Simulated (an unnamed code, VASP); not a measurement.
# Au in VASP and in the unnamed code

```
CELL_PARAMETERS angstrom
2.94010 0.00000 0.00000
0.00000 4.15793 0.00000
0.00000 0.00000 21.88020
ATOMIC_POSITIONS crystal
Au 0.00000 0.00000 0.36978
Au 0.50000 0.50000 0.42919
Au 0.00000 0.00000 0.50000
Au 0.50000 0.50000 0.57081
Au 0.00000 0.00000 0.63022
```

Alike in both runs: functional PBE; k mesh 12 × 9 × 1; occupations fermi-dirac, width 0.05 eV; no spin polarisation.

The unnamed code relaxed the structure, and its values are those at the end. VASP's run is a single point on that final structure, the one shown.

|  | VASP | unnamed code |
| --- | --- | --- |
| version | VASP 6.6.1 | unnamed code |
| potentials or method | VASP PAW PBE potentials, release 64 (Au), cutoff 520 eV | all-electron LAPW, scalar-relativistic |

The unnamed code gave:

- rms of the force components (eV/Å): 0.002

Estimate VASP's values.

rms of the force components (eV/Å): 0.004.

The unnamed code ran all-electron here, and VASP with PAW potentials.

Neither program's run includes spin-orbit coupling.

Run times:

- unnamed code: 14 min of wall time on 2 threads of an Arm Neoverse N1, started by `dft run input.yaml --threads 2 --pin off --max-ram 4096MiB --backend cpu --events-out ev --progress --plain --runs-dir out`.

Each time is that of a single run on a host shared with other jobs, which can slow it. The unnamed code's time covers its whole relaxation, of 2 steps. The unnamed code was a development build.
